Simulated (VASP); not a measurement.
# Si2N (R-3m) in VASP: further runs

Runs on Si2N. Level: PBE. Tasks: relaxation of cell and atoms, single point.

Program: VASP 6.6.1. These are calculated values, not measurements. Logs are shortened: lines on timing, memory, paths and dates and some standing lists are left out, and cuts for length are marked.

## Step 1: The cell of the first run

The structure is trigonal, space group R-3m (No. 166). The conventional cell has a = 3.160 Å, b = 3.160 Å, c = 14.520 Å, α = 90.00°, β = 90.00°, γ = 120.00°. Within 3.0 Å of Si (site symmetry 3m) lie 3 N at 2.23 Å and 3 Si at 2.92 Å. Within 2.9 Å of N (site symmetry -3m) lie 6 Si at 2.23 Å.

The cell was generated, and may not be a known phase.

## Step 2: Relaxation of cell and atoms, PBE

The input, INCAR:

```
PREC     = Accurate       # precision mode
ENCUT    = 600            # plane-wave cutoff, eV
EDIFF    = 1E-7           # SCF threshold, eV
ISMEAR   = 0              # smearing method
SIGMA    = 0.2            # smearing width, eV
LREAL    = False          # projectors in reciprocal space
LASPH    = True           # aspherical terms in the spheres
NELM     = 120            # most SCF steps
ALGO     = Normal         # electronic algorithm
ISIF     = 3              # what is computed and relaxed
LWAVE    = False          # write WAVECAR
LCHARG   = False          # write CHGCAR
GGA      = PE             # functional
IBRION   = 2              # ionic algorithm
NSW      = 36             # ionic steps
EDIFFG   = -0.08          # ionic threshold
GGA_COMPAT= False        
NELMIN   = 4
```

The input, KPOINTS:

```
regular mesh
0
Gamma
  7 7 7
```

The input, POSCAR:

```
Si2N
1.0
    1.5801569100      0.9123040200      4.8399880000
   -1.5801569100      0.9123040200      4.8399880000
    0.0000000000     -1.8246080400      4.8399880000
Si N
2 1
Direct
    0.2450000000      0.2450000000      0.2450000000
    0.7550000000      0.7550000000      0.7550000000
    0.0000000000      0.0000000000      0.0000000000
```

Potentials or basis: VASP PAW PBE potentials, release 64 (Si, N).

The run is started by

```console
$ cat potpaw_PBE.64/Si/POTCAR potpaw_PBE.64/N/POTCAR > POTCAR
$ mpirun -np 1 vasp_std > vasp.out
```

OUTCAR:

```text
PREC = Accurate
   ENCUT = 600
   EDIFF = 1E-7
   ISMEAR = 0
   LREAL = False
   LASPH = True
   NELM = 120
   ISIF = 3
   GGA = PE
   IBRION = 2
   NSW = 36
   EDIFFG = -0.08
   NELMIN = 4

 ion  position               nearest neighbor table
   1  0.245  0.245  0.245-   3 2.23   3 2.23   3 2.23   2 2.92   2 2.92   2 2.92   2 3.15   2 3.15
                             2 3.15
   2  0.755  0.755  0.755-   3 2.23   3 2.23   3 2.23   1 2.92   1 2.92   1 2.92   1 3.15   1 3.15
                             1 3.15
   3  0.000  0.000  0.000-   2 2.23   2 2.23   1 2.23   1 2.23   2 2.23   1 2.23

  LATTYP: Found a trigonal (rhomboedric) cell.
 ALAT       =     5.1724924674
 COS(alpha) =     0.8133488401

  Lattice vectors:

 A1 = (   1.5801569100,   0.9123040200,   4.8399880000)
 A2 = (  -1.5801569100,   0.9123040200,   4.8399880000)
 A3 = (   0.0000000000,  -1.8246080400,   4.8399880000)

Analysis of symmetry for initial positions (statically):
=====================================================================
 Subroutine PRICEL returns:
 Original cell was already a primitive cell.

 Routine SETGRP: Setting up the symmetry group for a
 trigonal (rhombohedral) supercell.

 Subroutine GETGRP returns: Found 12 space group operations
 (whereof 12 operations were pure point group operations)
 out of a pool of 12 trial point group operations.

The static configuration has the point symmetry D_3d.

Analysis of symmetry for dynamics (positions and initial velocities):
=====================================================================
 Subroutine PRICEL returns:
 Original cell was already a primitive cell.

 Routine SETGRP: Setting up the symmetry group for a
 trigonal (rhombohedral) supercell.

 Subroutine GETGRP returns: Found 12 space group operations
 (whereof 12 operations were pure point group operations)
 out of a pool of 12 trial point group operations.

The dynamic configuration has the point symmetry D_3d.

 Subroutine INISYM returns: Found 12 space group operations
 (whereof 12 operations are pure point group operations),
 and found     1 'primitive' translations

----------------------------------------------------------------------------------------

                                     Primitive cell

  volume of cell :      41.8635

  direct lattice vectors                    reciprocal lattice vectors
     1.580156910  0.912304020  4.839988000     0.316424272  0.182687638  0.068870694
    -1.580156910  0.912304020  4.839988000    -0.316424272  0.182687638  0.068870694
     0.000000000 -1.824608040  4.839988000     0.000000000 -0.365375276  0.068870694

  length of vectors
     5.172492467  5.172492467  5.172492469     0.371809448  0.371809448  0.371809447

  position of ions in fractional coordinates (direct lattice)
[... 103 lines left out ...]
  Fermi-wavevector in a.u.,A,eV,Ry     =   1.108607  2.094963 16.721680  1.229009
  Thomas-Fermi vector in A             =   2.245136
   LORBIT       =      0    0 simple, 1 ext, 2 COOP (PROOUT), +10 PAW based schemes
   GGA     = PE    functional components
   LHFCALC =     F    Hartree Fock is set to
   AEXX    =    0.0000 exact exchange contribution
   IVDW    =     0    specifies the selected vdW correction
   LEPSILON=     F    determine dielectric tensor
   LRPA    =     F    only Hartree local field effects (RPA)
 conjugate gradient relaxation of ions
 non-spin polarized calculation
 Gauss-broadening in eV      SIGMA  =   0.20
  energy-cutoff  :      600.00
  volume of cell :       41.86
 maximum number of plane-waves:      1423
 NGX is ok and might be reduce to    42

--------------------------------------- Ionic step        1  -------------------------------------------

 number of electron      13.0000000 magnetization

 Free energy of the ion-electron system (eV)
  ---------------------------------------------------
  ext. energy  EPLUGINS =         0.00000000
  ---------------------------------------------------
  free energy    TOTEN  =       -16.98794404 eV

  energy without entropy =      -16.96089010  energy(sigma->0) =      -16.97441707

------------------------ aborting loop because EDIFF is reached ----------------------------------------

  FORCE on cell =-STRESS in cart. coord.  units (eV):
  Direction    XX          YY          ZZ          XY          YZ          ZX
  --------------------------------------------------------------------------------------
  -------------------------------------------------------------------------------------
  Total       -4.4100001     -4.4100001     -1.8621230      0.0000000      0.0000000     -0.0000000
  in kB     -168.7772255   -168.7772264    -71.2661991      0.0000000      0.0000000     -0.0000000
  external PRESSURE =    -136.2735503 kB  Pullay stress =       0.0000000 kB
[... 92 lines left out ...]
  FREE ENERGIE OF THE ION-ELECTRON SYSTEM (eV)
  ---------------------------------------------------
  free  energy   TOTEN  =       -17.4613001226 eV

  energy  without entropy=      -17.4346482544  energy(sigma->0) =      -17.44797419

[... ionic steps 4 to 12 ...]

--------------------------------------- Ionic step       13  -------------------------------------------

 number of electron      12.9999999 magnetization

 E-fermi :  10.2113     XC(G=0): -11.4413

 val. band max:       10.1758487738   @ k =  -0.2857   0.4286   0.1429
 cond. band min:      10.2225640145   @ k =   0.4286   0.2857   0.0000
 fundamental gap:      0.0467152408
 Fermi energy:        10.2113002222

 k-point     1 :       0.0000    0.0000    0.0000
  band No.  band energies     occupation
      1     -10.0002      2.00000
      2      -2.5466      2.00000
      3       0.3982      2.00000
      4       7.6713      2.00000
      5       7.6713      2.00000
      6       8.6293      2.00000
      7      12.2250      0.00000
      8      16.9972      0.00000
      9      18.7261      0.00000
     10      18.7261      0.00000
[... 372 lines left out ...]
--------------------------------------- Ionic step       15  -------------------------------------------

 number of electron      12.9999999 magnetization

 Free energy of the ion-electron system (eV)
  ---------------------------------------------------
  ext. energy  EPLUGINS =         0.00000000
  ---------------------------------------------------
  free energy    TOTEN  =       -17.87076088 eV

  energy without entropy =      -17.85289473  energy(sigma->0) =      -17.86182780

 E-fermi :   9.9924     XC(G=0): -11.3986

 val. band max:        9.9430384424   @ k =  -0.2857   0.4286   0.1429
 cond. band min:       9.9963927563   @ k =  -0.2857   0.2857   0.2857
 fundamental gap:      0.0533543139
 Fermi energy:         9.9924295056

 k-point     1 :       0.0000    0.0000    0.0000
  band No.  band energies     occupation
      1      -9.8786      2.00000
      2      -2.5795      2.00000
      3       0.2024      2.00000
      4       7.7037      2.00000
      5       7.7037      2.00000
      6       8.4669      2.00000
      7      11.9373      0.00000
      8      16.9361      0.00000
      9      18.5638      0.00000
     10      18.5638      0.00000
[... 329 lines left out ...]
  FREE ENERGIE OF THE ION-ELECTRON SYSTEM (eV)
  ---------------------------------------------------
  free  energy   TOTEN  =       -17.8707608792 eV

  energy  without entropy=      -17.8528947305  energy(sigma->0) =      -17.86182780

 reached required accuracy - stopping structural energy minimisation
```

It took 16 min on 1 thread of Intel Xeon (Emerald Rapids), shared host; peak memory 0.28 GiB.

Results:

- Free energy: -17.8708 eV
- Relaxed volume: 11.72 Å³/atom
- Relaxed cell: a = 5.781 Å, b = 5.781 Å, c = 5.781 Å, α = 27.02°, β = 27.02°, γ = 27.02°
- Space group after relaxing (to 0.1 Å): R-3m (No. 166)
- Energy gained by relaxing: 294.3 meV/atom
- Ionic steps: 15
- Pressure after relaxing: 0.5 GPa
- Largest force after relaxing: 0.052 eV/Å
- Band gap on the k mesh: zero (an odd number of electrons rules out a gap without spin polarisation)

Forces in eV/Å, atoms in the order of the input:
```
Si   0.000  0.000  0.052
Si   0.000  0.000 -0.052
N    0.000  0.000  0.000
```

Stress tensor (GPa, compression positive):
```
 1.08  0.00  0.00
 0.00  1.08  0.00
 0.00  0.00 -0.57
```

Step by step:
| step | energy change (eV) | largest force (eV/Å) | pressure (GPa) | volume (Å³) |
| --- | --- | --- | --- | --- |
| 1 | 0.0000 | 0.3186 | -13.63 | 41.86 |
| 2 | -0.4468 | 1.1405 | -0.61 | 35.05 |
| 3 | -0.4734 | 1.3541 | 4.18 | 33.45 |
| 4 | -0.5844 | 1.8124 | 2.69 | 31.27 |
| 5 | -0.6410 | 0.7406 | 2.28 | 32.01 |
| 6 | -0.7181 | 1.0489 | -0.15 | 32.29 |
| 7 | -0.7359 | 1.1800 | -1.19 | 32.44 |
| 8 | -0.7859 | 0.6264 | 0.95 | 32.43 |
| 9 | -0.8151 | 0.0603 | 4.13 | 32.41 |
| 10 | -0.7457 | 1.6006 | 11.98 | 32.37 |
| 11 | -0.8176 | 0.1672 | 5.18 | 32.41 |
| 12 | -0.8530 | 0.2306 | 4.07 | 33.19 |
| 13 | -0.8742 | 0.3745 | 3.22 | 34.74 |
| 14 | -0.8804 | 0.2700 | -0.83 | 35.39 |
| 15 | -0.8828 | 0.0522 | 0.53 | 35.16 |

Final structure:
```
Si N
1.0
     1.35032    0.77961    5.56647
    -1.35032    0.77961    5.56647
     0.00000   -1.55921    5.56647
Si N
2 1
Direct
  0.25320 0.25320 0.25320
  0.74680 0.74680 0.74680
  0.00000 0.00000 0.00000
```

Levels at points of the mesh, in eV from the Fermi level:
| k point | band 2 | band 3 | band 4 | band 5 | band 6 | band 7 | band 8 | band 9 | band 10 |
| --- | --- | --- | --- | --- | --- | --- | --- | --- | --- |
| (0.00, 0.00, 0.00) | -12.57 | -9.79 | -2.29 | -2.29 | -1.53 | 1.94 | 6.94 | 8.57 | 8.57 |

Caveat: the volume moved by over 15 % at a fixed basis, so the end points are rough; an odd number of electrons without spin polarisation forces a metal; a magnetic or distorted state may lie lower; the relaxation stopped at a loose force limit of 0.08 eV/Å, so its end isn't a converged minimum.

## Step 3: Single point, PBE

The input, INCAR:

```
ALGO     = Normal         # electronic algorithm
EDIFF    = 1E-6           # SCF threshold, eV
ENCUT    = 600            # plane-wave cutoff, eV
GGA      = PE             # functional
GGA_COMPAT= False        
ISIF     = 2              # what is computed and relaxed
ISMEAR   = 0              # smearing method
LASPH    = True           # aspherical terms in the spheres
LCHARG   = True           # write CHGCAR
LELF     = True           # ELF
LREAL    = False          # projectors in reciprocal space
LVHAR    = True         
LWAVE    = False          # write WAVECAR
NBANDS   = 22             # bands
NELM     = 120            # most SCF steps
PREC     = Accurate       # precision mode
SIGMA    = 0.2            # smearing width, eV
```

The input, KPOINTS:

```
k-points
0
Gamma
  6 6 6
```

The input, POSCAR:

```
Si2N
1.0
    1.4472700291      0.8355817409     11.0854122225
   -1.4472700291      0.8355817409     11.0854122225
    0.0000000000     -1.6711634818     11.0854122225
Si N
4 2
Direct
    0.2342357251      0.2342357251      0.2342357251
    0.3060075960      0.3060075960      0.3060075960
    0.7657642749      0.7657642749      0.7657642749
    0.6939924040      0.6939924040      0.6939924040
    0.8839872106      0.8839872106      0.8839872106
    0.1160127894      0.1160127894      0.1160127894
```

Potentials or basis: VASP PAW PBE potentials, release 64 (Si, N).

The run is started by

```console
$ cat potpaw_PBE.64/Si/POTCAR potpaw_PBE.64/N/POTCAR > POTCAR
$ mpirun -np 1 vasp_std > vasp.out
```

Wall time 21 min (1 thread of Intel Xeon (Emerald Rapids), shared host); peak memory 1.2 GiB.

The run converged. Its results:

- Free energy: -39.6602 eV
- Pressure: -0.1 GPa
- Largest force: 0.038 eV/Å
- Band gap on the k mesh: zero (bands 13 and 14 overlap by 3.67 eV)

Forces on the atoms (eV/Å):
```
Si   0.000  0.000 -0.038
Si   0.000  0.000 -0.005
Si   0.000  0.000  0.038
Si   0.000  0.000  0.005
N    0.000  0.000  0.034
N    0.000  0.000 -0.034
```

Stress tensor (GPa, compression positive):
```
-0.37  0.00  0.00
 0.00 -0.37  0.00
 0.00  0.00  0.36
```

Levels at points of the mesh, in eV from the Fermi level:
```
           k point  band 11  band 12  band 13  band 14  band 15  band 16
(0.00, 0.00, 0.00)    -3.75    -0.02     2.47     4.45     5.68     5.68
(0.50, 0.00, 0.00)    -4.27    -3.12    -1.63     0.33     1.87     1.91
(0.50, 0.50, 0.00)    -4.21    -3.06    -1.75     0.45     1.83     1.83
(0.50, 0.50, 0.50)    -3.07    -0.55     2.76     4.44     5.67     5.67
```

Caveat: the k points lie up to 0.42 Å⁻¹ apart, too coarse for converged energies and pressures of a metal.

The gap in the log of VASP goes by the Fermi energy; the results here count the filled bands.